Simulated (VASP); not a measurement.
A run of VASP 6.6.1 is set up as follows.

File INCAR:

```
SYSTEM = Pt
  ALGO = Normal
  EDIFF = 1E-6
  ENCUT = 500
  GGA = PS
  GGA_COMPAT = .False.
  ISIF = 2
  ISMEAR = 0
  LASPH = .True.
  LCHARG = .False.
  LREAL = .False.
  LWAVE = .False.
  NBANDS = 11
  NELM = 120
  PREC = Accurate
  SIGMA = 0.1
```

Contents of KPOINTS:

```
k-points
0
Gamma
  15 15 15
  0 0 0
```

File POSCAR:

```
Pt
1.0
    2.7083818991      0.0000000000      0.0000000000
   -1.3541909495      2.3455275278      0.0000000000
    1.3541909495      0.7818425093      2.3255883572
Pt
1
Direct
    0.0000000000      0.0000000000      0.0000000000
```

Potentials or basis: VASP PAW PBE potentials, release 64 (Pt).

Command:

```bash
$ cat potpaw_PBE.64/Pt/POTCAR > POTCAR
$ mpirun -np 1 vasp_std > vasp.out
```

Question: What does it give for the pressure?

Answer: 5.8 GPa.

Question: Estimate the band gap on the k mesh.

Answer: Zero (bands 5 and 6 overlap by 2.30 eV).

Stress tensor (GPa, compression positive):
```
 8.88  0.00  0.00
 0.00  8.88  0.00
 0.00  0.00 -0.49
```

Caveat: the stress differs along the axes, from -0 to 9 GPa; the PAW data sets were made with another functional, which shifts forces and pressure a little; spin-orbit coupling is left out, which moves the levels of the heavy elements.

Run time: the PBEsol single point behind this needed 21 s on one MPI rank of Intel Xeon 8481C. The host was shared, so the time is rough.
